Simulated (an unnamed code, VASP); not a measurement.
MoS2 in VASP and in the unnamed code

```
S Mo
1.0
     3.17386    0.00000    0.00000
    -1.58693    2.74864    0.00000
     0.00000    0.00000   24.92000
S Mo
2 1
Direct
  0.66667 0.33333 0.30968
  0.66667 0.33333 0.43389
  0.33333 0.66667 0.37175
```

Alike in both runs: task single point; functional PBEsol; k mesh 12 × 12 × 1; occupations gaussian, width 0.04 eV; no spin polarisation.

|  | VASP | unnamed code |
| --- | --- | --- |
| version | VASP 6.6.1 | unnamed code |
| potentials or method | VASP PAW PBE potentials, release 64 (S, Mo_sv), cutoff 400 eV | scalar-relativistic, plane waves, PAW |
| valence electrons in the cell | 26 | 26 |

```tsv
	VASP	unnamed code	unnamed code less VASP
gap on the k mesh at the Fermi level (eV)	1.63	1.62	-0.012
least direct gap on the mesh (eV)	1.69	1.68	-0.005
rms of the force components (eV/Å)	0.010	0.010	+0.0007
```

VASP's potentials were made for PBE, not for PBEsol, and the unnamed code warns of the same on its side. The unnamed code's warnings: xc potential rough in thin density.

How long it took:

|  | VASP | unnamed code |
| --- | --- | --- |
| wall time | not given | 4.6 s |
| run on | 1 core | 2 threads |
| processor | Intel Xeon 6975P-C | Intel Xeon Platinum 8488C (Sapphire Rapids) |
| launch command | `mpirun -np 1 vasp_std > vasp.out` | `dft run input.yaml --threads 2 --pin off --max-ram 5120MiB --backend cpu --events-out ev --progress --plain --runs-dir out` |

Each run was timed once on a shared host, so it is rough. A time includes anything else that the run computed. The unnamed code was a development build.
